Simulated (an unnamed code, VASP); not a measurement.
**Two plane-wave programs on TiSi2**

```
Ti Si
1.0
    -1.47287    1.71213    4.21208
     1.47287   -1.71213    4.21208
     1.47287    1.71213   -4.21208
Ti Si
1 2
Direct
  0.00000 0.00000 0.00000
  0.67008 0.67008 0.00000
  0.32992 0.32992 0.00000
```

Alike in both runs: task relaxation of cell and atoms; functional LDA; k mesh 12 × 12 × 12; occupations fermi-dirac, width 0.05 eV; no spin polarisation.

|  | VASP | unnamed code |
| --- | --- | --- |
| version | VASP 6.6.1 | unnamed code |
| potentials or method | VASP PAW LDA potentials, release 64 (Ti_sv, Si) | unnamed-code PAW |
| plane-wave cutoff (eV) | 600 | 420 |
| valence electrons in the cell | 20 | 20 |

The unnamed code gave:

| Item | Value |
| --- | --- |
| gap on the k mesh at the Fermi level, each at its own relaxed structure (eV) | none |
| relaxed volume (Å³/atom) | 13.52 |
| relaxed length of the cell vector where the two differ most in proportion (Å) | 4.697 |

Question: Which values does VASP return?

Answer: gap on the k mesh at the Fermi level, each at its own relaxed structure (eV): none; relaxed volume (Å³/atom): 13.54; relaxed length of the cell vector where the two differ most in proportion (Å): 4.698.

LDA's correlation is that of Perdew and Zunger in VASP and of Perdew and Wang (1992) in the unnamed code. A gap of «none» marks a metal or a gap that the smearing closes.

Noted on the unnamed code's run: the plane-wave basis is chosen anew once the cell has moved, so the energies of steps on either side of that aren't comparable.

Cost of the runs:

- unnamed code: 34 s of wall time on 2 threads of an Intel Xeon Platinum 8259CL (Skylake/Cascade Lake), started by `dft run input.yaml --threads 2 --pin off --max-ram 5632MiB --backend cpu --events-out ev --progress --plain --runs-dir out`.

Each run was timed once on a shared host, so it is rough. The unnamed code's time covers its whole relaxation, of 5 steps. The unnamed code was a development build.
